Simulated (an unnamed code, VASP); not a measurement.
## Ga2BAs3 in VASP and in the unnamed code

```
Ga B As
1.0
     3.55517    0.00000    0.00000
     0.00000    3.55517    0.00000
     0.00000    0.00000    9.33097
Ga B As
2 1 3
Direct
  0.00000 0.50000 0.00000
  0.50000 0.00000 0.00000
  0.00000 0.00000 0.50000
  0.50000 0.50000 0.78106
  0.50000 0.50000 0.21894
  0.50000 0.50000 0.50000
```

Alike in both runs: functional PBE; k mesh 4 × 4 × 3; occupations gaussian, width 0.2 eV; no spin polarisation.

The unnamed code relaxed the structure, and its values are those at the end. VASP's run is a single point on that final structure, the one shown.

|  | VASP | unnamed code |
| --- | --- | --- |
| version | VASP 6.6.1 | unnamed code |
| potentials or method | VASP PAW PBE potentials, release 64 (Ga_d, B, As) | scalar-relativistic, plane waves, PAW |
| plane-wave cutoff (eV) | 500 | 420 |
| valence electrons in the cell | 44 | 74 |

|  | VASP | unnamed code | unnamed code less VASP |
| --- | --- | --- | --- |
| gap on the k mesh at the Fermi level (eV) | none | none | - |
| pressure (GPa) | 0.0 | -0.1 | -0.15 |
| rms of the force components (eV/Å) | 0.009 | 0.004 | -0.0051 |

A gap of «none» marks a metal or a gap that the smearing closes. With one functional, cell and mesh, what is left measures potentials, basis and numerics. VASP's potentials hold 44 valence electrons a cell and the unnamed code's 74, so a difference there can come from the potentials and not from the codes.

The k mesh is coarse, so the values compare programs but aren't converged.

Cost of the runs:

|  | VASP | unnamed code |
| --- | --- | --- |
| wall time | not given | 103 s |
| run on | 1 core | 1 thread |
| processor | Intel Xeon 8259CL | Intel Xeon Platinum 8259CL (Skylake/Cascade Lake) |
| launch command | `mpirun -np 1 vasp_std > vasp.out` | `dft run input.yaml --threads 1 --pin off --max-ram 2560MiB --backend cpu --events-out ev --progress --plain --runs-dir out` |

Each run was timed once on a shared host, so it is rough. The unnamed code's time covers its whole relaxation, of 13 steps. The unnamed code was a development build. These times show the scale of the cost.
